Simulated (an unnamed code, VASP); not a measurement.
This is a calculation of BaTe for the unnamed code.

input

```
crystal:
  lattice:
    - [0.0, 3.4768797245, 3.4768797245]
    - [3.4768797245, 0.0, 3.4768797245]
    - [3.4768797245, 3.4768797245, 0.0]
  atoms:
    - { symbol: Ba, position: [0.0, 0.0, 0.0] }
    - { symbol: Te, position: [0.5, 0.5, 0.5] }
hamiltonian:
  xc: hse06
  pseudopotentials: { kind: paw }
kpoints:
  mp_grid: { grid: [4, 4, 4] }
scf:
  occupations: { method: fermi_dirac, width: 0.05 }
output:
  forces: true
  stress: true
  eigenvalues: true
```

Q: Set up the same calculation for VASP 6.6.1. Potentials there: VASP PAW PBE potentials, release 64 (Ba_sv, Te).

A: As run (the cutoff follows the program's own potentials):

Contents of POSCAR:

```
BaTe
1.0
    0.0000000000      3.4768797245      3.4768797245
    3.4768797245      0.0000000000      3.4768797245
    3.4768797245      3.4768797245      0.0000000000
Ba Te
1 1
Direct
    0.0000000000      0.0000000000      0.0000000000
    0.5000000000      0.5000000000      0.5000000000
```

File INCAR.step1:

```
SYSTEM = BaTe
ALGO = Normal
EDIFF = 1E-5
ENCUT = 520
GGA = PE
ISIF = 2
ISMEAR = -1
LASPH = .TRUE.
LCHARG = .FALSE.
LREAL = .FALSE.
LWAVE = .TRUE.
NBANDS = 15
NELM = 100
PREC = Accurate
SIGMA = 0.05
```

The input INCAR.step2:

```
SYSTEM = BaTe
ALGO = Normal
EDIFF = 1E-6
ENCUT = 520
GGA = PE
HFSCREEN = 0.2079
ISIF = 2
ISMEAR = -1
ISTART = 1
LASPH = .TRUE.
LCHARG = .FALSE.
LHFCALC = .TRUE.
LREAL = .FALSE.
LWAVE = .FALSE.
NBANDS = 15
NELM = 100
PREC = Accurate
PRECFOCK = Normal
SIGMA = 0.05
```

Contents of KPOINTS:

```
k-points
0
G
  4 4 4
  0 0 0
```

Potentials or basis: VASP PAW PBE potentials, release 64 (Ba_sv, Te).

The run is started by

```sh
$ cat potpaw_PBE.64/Ba_sv/POTCAR potpaw_PBE.64/Te/POTCAR > POTCAR
$ cp INCAR.step1 INCAR
$ mpirun -np 1 vasp_std > vasp.out
$ cp INCAR.step2 INCAR
$ mpirun -np 1 vasp_std > vasp.out
```

Both were run:

|  | VASP | unnamed code | unnamed code less VASP |
| --- | --- | --- | --- |
| gap on the k mesh at the Fermi level (eV) | 2.19 | 2.25 | +0.057 |
| least direct gap on the mesh (eV) | 2.62 | 2.65 | +0.030 |
| pressure (GPa) | 1.6 | 1.3 | -0.25 |

With one functional, cell and mesh, what is left measures potentials, basis and numerics. VASP's potentials hold 16 valence electrons a cell and the unnamed code's 26, so a difference there can come from the potentials and not from the codes.

Neither program's run includes spin-orbit coupling.

How long it took:

|  | unnamed code | VASP |
| --- | --- | --- |
| wall time | 27 s | not given |
| run on | 2 threads | 1 core |
| processor | AMD EPYC 7R13 (Zen 3) | Intel Xeon Platinum 8559C (Emerald Rapids) |
| GPUs | 1 NVIDIA H100 GPU | none |
| launch command | not recorded | `mpirun -np 1 vasp_std > vasp.out` |

Each time is that of a single run on a shared host, so it is rough. A time includes anything else that the run computed. The unnamed code was a development build. These times show the scale of the cost.
